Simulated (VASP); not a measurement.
Set up this calculation in VASP 6.6.1, as the native input.

- Task: single point
- Functional: PBE
- Potentials or basis: VASP PAW PBE potentials, release 64 (K_sv, I)
- Cutoff: 500 eV
- k mesh: 8 × 8 × 8
- Occupations: gaussian, width 0.02 eV
- Spin: no spin polarisation
- Dipole correction: no
- Further INCAR settings: ALGO = Normal; EDIFF = 1e-06; NBANDS = 15

The structure of KI lies in POSCAR:

```
KI
1.0
    0.0000000000      3.5910877095      3.5910877095
    3.5910877095      0.0000000000      3.5910877095
    3.5910877095      3.5910877095      0.0000000000
K I
1 1
Direct
    0.0000000000      0.0000000000      0.0000000000
    0.5000000000      0.5000000000      0.5000000000
```

One way to write it, as run:

INCAR

```
SYSTEM = KI
ALGO = Normal
EDIFF = 1E-6
ENCUT = 500
GGA = PE
GGA_COMPAT = .FALSE.
ISIF = 2
ISMEAR = 0
LASPH = .TRUE.
LCHARG = .FALSE.
LREAL = .FALSE.
LWAVE = .FALSE.
NBANDS = 15
NELM = 120
PREC = Accurate
SIGMA = 0.02
```

KPOINTS

```
k-points
0
G
  8 8 8
  0 0 0
```

Potentials or basis: VASP PAW PBE potentials, release 64 (K_sv, I).

Command:

```sh
$ cat potpaw_PBE.64/K_sv/POTCAR potpaw_PBE.64/I/POTCAR > POTCAR
$ mpirun -np 1 vasp_std > vasp.out
```

Results of the run:

| Quantity | Value |
| --- | --- |
| Pressure | 0.0 GPa |
| Band gap on the k mesh | 3.85 eV |

Caveat: spin-orbit coupling is left out, which moves the levels of the heavy elements.

Run time: 62 s on 1 thread of Intel Xeon 8259CL, with other jobs on the host, peak memory 0.25 GiB.
